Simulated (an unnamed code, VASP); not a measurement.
**Two plane-wave programs on Ca2C**

```
Ca C
1.0
     6.48137    0.00000    0.00000
     0.00000    4.53995    0.00000
     0.00000    0.00000    6.51266
Ca C
4 2
Direct
  0.74573 0.73001 0.25449
  0.74573 0.26999 0.74551
  0.25427 0.73001 0.74551
  0.25427 0.26999 0.25449
  0.00000 0.86033 0.00000
  0.00000 0.13967 0.00000
```

Alike in both runs: functional PBE; k mesh 4 × 4 × 4; occupations gaussian, width 0.1 eV; no spin polarisation.

The unnamed code relaxed the structure, and its values are those at the end. VASP's run is a single point on that final structure, the one shown.

|  | VASP | unnamed code |
| --- | --- | --- |
| version | VASP 6.6.1 | unnamed code |
| potentials or method | VASP PAW PBE potentials, release 64 (Ca_sv, C) | scalar-relativistic, plane waves, PAW |
| plane-wave cutoff (eV) | 600 | 420 |
| valence electrons in the cell | 48 | 48 |

```tsv
	VASP	unnamed code	unnamed code less VASP
gap on the k mesh at the Fermi level (eV)	none	none	-
pressure (GPa)	0.1	0.0	-0.09
rms of the force components (eV/Å)	0.025	0.009	-0.0157
```

A gap of «none» marks a metal or a gap that the smearing closes.

Cost of the runs:

- unnamed code: 101 s of wall time on 1 thread of an Intel Xeon 6975P-C (Granite Rapids), started by `dft run input.yaml --threads 1 --pin off --max-ram 2560MiB --backend cpu --events-out ev --progress --plain --runs-dir out`.

Each run was timed once on a shared host, so it is rough. The unnamed code's time covers its whole relaxation, of 19 steps. The unnamed code was a development build. These times show the scale of the cost.
